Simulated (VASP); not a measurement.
# AlAs in VASP: single point with r2SCAN

Aim: the single point of AlAs with r2SCAN.

All numbers are computed with VASP 6.6.1; they aren't measurements. Logs are shortened: lines on timing, memory, paths and dates and some standing lists are left out, and cuts for length are marked.

### 1 The cell of the first run

The cell holds a slab with vacuum, 4 atoms: a = 3.950 Å, b = 3.814 Å, c = 14.828 Å, α = 90.00°, β = 90.00°, γ = 58.42°.

### 2 Single point, r2SCAN

The input, POSCAR:

```
AlAs
1.0
    3.9497920000      0.0000000000      0.0000000000
    1.9969190000      3.2489050000      0.0000000000
    0.0000000000      0.0000000000     14.8284260000
Al As
2 2
Direct
    0.1570790000      0.1374610000      0.0874410000
    0.5406120000      0.4208710000      0.2913990000
    0.4938670000      0.4377730000      0.1320580000
    0.8989620000      0.7280880000      0.3442430000
```

The input, INCAR.step1:

```
SYSTEM = AlAs
ALGO     = Normal         ! electronic algorithm
EDIFF    = 1E-5           ! SCF threshold, eV
ENCUT    = 440            ! plane-wave cutoff, eV
GGA      = PE             ! functional
GGA_COMPAT= .False.      
ISMEAR   = 0              ! smearing method
LASPH    = .True.         ! aspherical terms in the spheres
LCHARG   = .False.        ! write CHGCAR
LREAL    = .False.        ! projectors in reciprocal space
LWAVE    = .True.         ! write WAVECAR
NBANDS   = 16             ! bands
NELM     = 120            ! most SCF steps
NELMDL   = -8           
PREC     = Accurate       ! precision mode
SIGMA    = 0.2301         ! smearing width, eV
```

The input, INCAR.step2:

```
SYSTEM = AlAs
ALGO     = Normal         ! electronic algorithm
EDIFF    = 1E-6           ! SCF threshold, eV
ENCUT    = 440            ! plane-wave cutoff, eV
GGA_COMPAT= .False.      
ISIF     = 2              ! what is computed and relaxed
ISMEAR   = 0              ! smearing method
ISTART   = 1            
LASPH    = .True.         ! aspherical terms in the spheres
LCHARG   = .True.         ! write CHGCAR
LELF     = .True.         ! ELF
LMIXTAU  = .True.       
LREAL    = .False.        ! projectors in reciprocal space
LVHAR    = .True.       
LWAVE    = .False.        ! write WAVECAR
METAGGA  = R2SCAN         ! meta-GGA
NBANDS   = 16             ! bands
NELM     = 120            ! most SCF steps
PREC     = Accurate       ! precision mode
SIGMA    = 0.2301         ! smearing width, eV
```

The input, KPOINTS:

```
k-points
0
Gamma
  5 6 1
  0 0 0
```

Potentials or basis: VASP PAW PBE potentials, release 64 (Al, As).

On the command line:

```sh
> cat potpaw_PBE.64/Al/POTCAR potpaw_PBE.64/As/POTCAR > POTCAR
> cp INCAR.step1 INCAR
> mpirun -np 1 vasp_std > vasp.out
> cp INCAR.step2 INCAR
> mpirun -np 1 vasp_std > vasp.out
```

OUTCAR:

```text
SYSTEM = AlAs
   EDIFF = 1E-6
   ENCUT = 440
   ISIF = 2
   ISMEAR = 0
   ISTART = 1
   LASPH = .True.
   LREAL = .False.
   METAGGA = R2SCAN
   NELM = 120
   PREC = Accurate

 ion  position               nearest neighbor table
   1  0.157  0.137  0.087-   3 2.26   3 2.34   3 2.37
   2  0.541  0.421  0.291-   4 2.30   3 2.37   4 2.38   4 2.39
   3  0.494  0.438  0.132-   1 2.26   1 2.34   2 2.37   1 2.37
   4  0.899  0.728  0.344-   2 2.30   2 2.38   2 2.39

  LATTYP: Found a simple monoclinic cell.
 ALAT       =     3.7906591318
 B/A-ratio  =     3.9118331363
 C/A-ratio  =     1.0060354912
 COS(beta)  =    -0.4604134490

  Lattice vectors:

 A1 = (   1.9528730000,  -3.2489050000,   0.0000000000)
 A2 = (   0.0000000000,   0.0000000000, -14.8284260000)
 A3 = (   1.9969190000,   3.2489050000,   0.0000000000)

Analysis of symmetry for initial positions (statically):
=====================================================================
 Subroutine PRICEL returns:
 Original cell was already a primitive cell.

 Routine SETGRP: Setting up the symmetry group for a
 simple monoclinic supercell.

 Subroutine GETGRP returns: Found  1 space group operations
 (whereof  1 operations were pure point group operations)
 out of a pool of  4 trial point group operations.

The static configuration has the point symmetry C_1 .

Analysis of symmetry for dynamics (positions and initial velocities):
=====================================================================
 Subroutine PRICEL returns:
 Original cell was already a primitive cell.

 Routine SETGRP: Setting up the symmetry group for a
 simple monoclinic supercell.

 Subroutine GETGRP returns: Found  1 space group operations
 (whereof  1 operations were pure point group operations)
 out of a pool of  4 trial point group operations.

The dynamic configuration has the point symmetry C_1 .

 Subroutine INISYM returns: Found  1 space group operations
 (whereof  1 operations are pure point group operations),
 and found     1 'primitive' translations

----------------------------------------------------------------------------------------

                                     Primitive cell

  volume of cell :     190.2858

  direct lattice vectors                    reciprocal lattice vectors
     3.949792000  0.000000000  0.000000000     0.253177889 -0.155614195  0.000000000
     1.996919000  3.248905000  0.000000000     0.000000000  0.307796011  0.000000000
     0.000000000  0.000000000 14.828426000     0.000000000  0.000000000  0.067438041

  length of vectors
     3.949792000  3.813537622 14.828426000     0.297178097  0.307796011  0.067438041

  position of ions in fractional coordinates (direct lattice)
     0.157079000  0.137461000  0.087441000
     0.540612000  0.420871000  0.291399000
     0.493867000  0.437773000  0.132058000
     0.898962000  0.728088000  0.344243000

  ion indices of the primitive-cell ions
   primitive index   ion index
                 1           1
                 2           2
                 3           3
                 4           4

----------------------------------------------------------------------------------------

 KPOINTS: k-points

Automatic generation of k-mesh.
 Grid dimensions read from file:
 generate k-points for:    5    6    1

 Generating k-lattice:

  Cartesian coordinates                     Fractional coordinates (reciprocal lattice)
     0.050635578 -0.031122839  0.000000000     0.200000000  0.000000000  0.000000000
     0.000000000  0.051299335  0.000000000     0.000000000  0.166666667  0.000000000
     0.000000000  0.000000000  0.067438041     0.000000000  0.000000000  1.000000000

  Length of vectors
     0.059435619  0.051299335  0.067438041

  Shift w.r.t. Gamma in fractional coordinates (k-lattice)
     0.000000000  0.000000000  0.000000000

 Subroutine IBZKPT returns following result:
 ===========================================

 Found     16 irreducible k-points:

 Following reciprocal coordinates:
            Coordinates               Weight
  0.000000  0.000000  0.000000      1.000000
  0.200000 -0.000000  0.000000      2.000000
  0.400000 -0.000000  0.000000      2.000000
  0.000000  0.166667  0.000000      2.000000
  0.200000  0.166667  0.000000      2.000000
  0.400000  0.166667  0.000000      2.000000
[... 8 lines left out ...]
  0.200000  0.500000  0.000000      2.000000
  0.400000  0.500000  0.000000      2.000000
   k-points           NKPTS =     16   k-points in BZ     NKDIM =     16   number of bands    NBANDS=     16
   number of dos      NEDOS =    301   number of ions     NIONS =      4
   total plane-waves  NPLWV =  84672
   dimension x,y,z NGX =    28 NGY =   28 NGZ =  108
   dimension x,y,z NGXF=    56 NGYF=   56 NGZF=  216
   ions per type =               2   2
   NGX,Y,Z   is equivalent  to a cutoff of  11.79, 12.21, 12.11 a.u.
   NGXF,Y,Z  is equivalent  to a cutoff of  23.57, 24.41, 24.22 a.u.
 SYSTEM =  AlAs
   PREC   = accura    normal or accurate (medium, high low for compatibility)
   ISTART =      1    job   : 0-new  1-cont  2-samecut
   ICHARG =      0    charge: 1-file 2-atom 10-const
   ISPIN  =      1    spin polarized calculation?
   LNONCOLLINEAR =      F non collinear calculations
   LSORBIT =      F    spin-orbit coupling
   LASPH  =      T    aspherical Exc in radial PAW
   ENCUT  =  440.0 eV  32.34 Ry    5.69 a.u.   6.76  6.52 25.36*2*pi/ulx,y,z
   NELM   =    120;   NELMIN=  2; NELMDL=  0     # of ELM steps
   EDIFF  = 0.1E-05   stopping-criterion for ELM
   LREAL  =      F    real-space projection
   EDIFFG = 0.1E-04   stopping-criterion for IOM
   NSW    =      0    number of steps for IOM
   IBRION =     -1    ionic relax: 0-MD 1-quasi-New 2-CG
   NFREE  =      0    steps in history (QN), initial steepest desc. (CG)
   ISIF   =      2    stress and relaxation
   ISYM   =      2    0-nonsym 1-usesym 2-fastsym
   POTIM  = 0.5000    time-step for ionic-motion
   TEBEG  =    0.0;   TEEND  =   0.0 temperature during run
   PSTRESS=    0.0 pullay stress
   NELECT =      16.0000    total number of electrons
   NUPDOWN=      -1.0000    fix difference up-down
   EMIN   =  10.00;   EMAX   =-10.00  energy-range for DOS
   EFERMI =   0.00;   METHOD = LEGACY
   ISMEAR =     0;   SIGMA  =   0.23  broadening in eV -4-tet -1-fermi 0-gaus
   EFERMI_NEDOS =   21; number of points for ismear=-14 and -15
   IALGO  =     38    algorithm
   IMIX   =      4    mixing-type and parameters
     AMIX     =   0.40;   BMIX     =  1.00
     AMIX_MAG =   1.60;   BMIX_MAG =  1.00
  volume/ion in A,a.u.               =      47.57       321.03
  Fermi-wavevector in a.u.,A,eV,Ry     =   0.717210  1.355330  6.998694  0.514390
  Thomas-Fermi vector in A             =   1.805830
   LORBIT       =      0    0 simple, 1 ext, 2 COOP (PROOUT), +10 PAW based schemes
   METAGGA = R2SCAN    functional components
   LHFCALC =     F    Hartree Fock is set to
   AEXX    =    0.0000 exact exchange contribution
   IVDW    =     0    specifies the selected vdW correction
   LEPSILON=     F    determine dielectric tensor
   LRPA    =     F    only Hartree local field effects (RPA)
 non-spin polarized calculation
 Gauss-broadening in eV      SIGMA  =   0.23
  energy-cutoff  :      440.00
  volume of cell :      190.29
 maximum number of plane-waves:      4005
   NGX = 13   NGY = 13   NGZ = 51

 number of electron      16.0000000 magnetization

 Free energy of the ion-electron system (eV)
  ---------------------------------------------------
  ext. energy  EPLUGINS =         0.00000000
  ---------------------------------------------------
  free energy    TOTEN  =       -42.81441516 eV

  energy without entropy =      -42.79490812  energy(sigma->0) =      -42.80466164

 E-fermi :  -0.0533     XC(G=0):  -5.0461

 val. band max:       -0.5610640568   @ k =   0.2000  -0.0000   0.0000
 cond. band min:       0.0788314175   @ k =   0.0000   0.0000   0.0000
 fundamental gap:      0.6398954743
 Fermi energy:        -0.0533478126

 k-point     1 :       0.0000    0.0000    0.0000
  band No.  band energies     occupation
      1     -14.2220      2.00000
      2     -11.8271      2.00000
      3      -6.1365      2.00000
      4      -2.9189      2.00000
      5      -2.0798      2.00000
      6      -1.9673      2.00000
[... 8 lines left out ...]
     15       5.0070      0.00000
     16       5.1329      0.00000

 k-point     2 :       0.2000   -0.0000    0.0000
  band No.  band energies     occupation
      1     -13.8520      2.00000
      2     -11.4540      2.00000
      3      -5.9821      2.00000
      4      -4.7005      2.00000
      5      -2.9277      2.00000
      6      -2.6031      2.00000
[... 8 lines left out ...]
     15       5.5262      0.00000
     16       5.7027      0.00000

 k-point     3 :       0.4000   -0.0000    0.0000
  band No.  band energies     occupation
      1     -13.0403      2.00000
      2     -10.6638      2.00000
      3      -7.3075      2.00000
      4      -5.8824      2.00000
      5      -3.8038      2.00000
      6      -3.5804      2.00000
[... 8 lines left out ...]
     15       6.4735      0.00000
     16       6.8098      0.00000

 k-point     4 :       0.0000    0.1667    0.0000
  band No.  band energies     occupation
      1     -13.9417      2.00000
      2     -11.5436      2.00000
      3      -5.9362      2.00000
      4      -3.9083      2.00000
      5      -3.3137      2.00000
      6      -1.7631      2.00000
[... 8 lines left out ...]
     15       5.4016      0.00000
     16       5.6695      0.00000
[... 172 lines left out ...]
 k-point    14 :       0.0000    0.5000    0.0000
  band No.  band energies     occupation
      1     -12.7485      2.00000
      2     -10.3682      2.00000
      3      -7.3774      2.00000
      4      -5.8566      2.00000
      5      -4.2862      2.00000
      6      -3.7052      2.00000
[... 8 lines left out ...]
     15       6.5075      0.00000
     16       7.2253      0.00000

 k-point    15 :       0.2000    0.5000    0.0000
  band No.  band energies     occupation
      1     -12.8139      2.00000
      2     -10.4383      2.00000
      3      -7.0770      2.00000
      4      -5.6659      2.00000
      5      -5.0047      2.00000
      6      -3.5774      2.00000
[... 8 lines left out ...]
     15       5.9154      0.00000
     16       6.6012      0.00000

 k-point    16 :       0.4000    0.5000    0.0000
  band No.  band energies     occupation
      1     -12.8578      2.00000
      2     -10.5231      2.00000
      3      -7.6689      2.00000
      4      -5.9048      2.00000
      5      -4.0336      2.00000
      6      -3.7041      2.00000
[... 8 lines left out ...]
     15       6.5210      0.00000
     16       7.2399      0.00000

------------------------ aborting loop because EDIFF is reached ----------------------------------------

  FORCE on cell =-STRESS in cart. coord.  units (eV):
  Direction    XX          YY          ZZ          XY          YZ          ZX
  --------------------------------------------------------------------------------------
  -------------------------------------------------------------------------------------
  Total        6.0869487      5.3742052      4.4519494     -0.1700543      0.6790317     -0.0505823
  in kB       51.2511877     45.2499952     37.4847407     -1.4318311      5.7173444     -0.4258954
  external PRESSURE =      44.6619746 kB  Pullay stress =       0.0000000 kB

 VOLUME and BASIS-vectors are now :
 -----------------------------------------------------------------------------
  energy-cutoff  :      440.00
  volume of cell :      190.29
      direct lattice vectors                 reciprocal lattice vectors
     3.949792000  0.000000000  0.000000000     0.253177889 -0.155614195  0.000000000
     1.996919000  3.248905000  0.000000000     0.000000000  0.307796011  0.000000000
     0.000000000  0.000000000 14.828426000     0.000000000  0.000000000  0.067438041

 POSITION                                       TOTAL-FORCE (eV/Angst)
 -----------------------------------------------------------------------------------
      0.89493      0.44660      1.29661        -0.813178     -0.750680     -0.373409
      2.97575      1.36737      4.32099         0.762520     -0.391947      1.499322
      2.82487      1.42228      1.95821         0.810291      0.790277     -1.360424
      5.00465      2.36549      5.10458        -0.759633      0.352351      0.234511
 -----------------------------------------------------------------------------------
    total drift:                                0.000238     -0.000303      0.004805

  FREE ENERGIE OF THE ION-ELECTRON SYSTEM (eV)
  ---------------------------------------------------
  free  energy   TOTEN  =       -42.8144151639 eV

  energy  without entropy=      -42.7949081158  energy(sigma->0) =      -42.80466164
```

Run time: 5.3 min. Hardware: 1 thread of Intel Xeon 8259CL, shared host; peak memory 0.31 GiB.

Results:

| Quantity | Value |
| --- | --- |
| Free energy | -42.8144 eV |
| Largest force | 1.770 eV/Å |
| Band gap on the k mesh | 0.03 eV (least direct gap 0.65 eV) |

Forces in eV/Å, atoms in the order of the input:
```
Al  -0.813 -0.751 -0.373
Al   0.763 -0.392  1.499
As   0.810  0.790 -1.360
As  -0.760  0.352  0.235
```

Caveat: the smearing spreads over this small gap; there is no dipole correction, which matters where the two faces differ; semilocal functionals underestimate gaps, and a narrow one can read as zero; the PAW data sets were made with another functional, which shifts forces and pressure a little.

The gap in the log of VASP goes by the Fermi energy; the results here count the filled bands.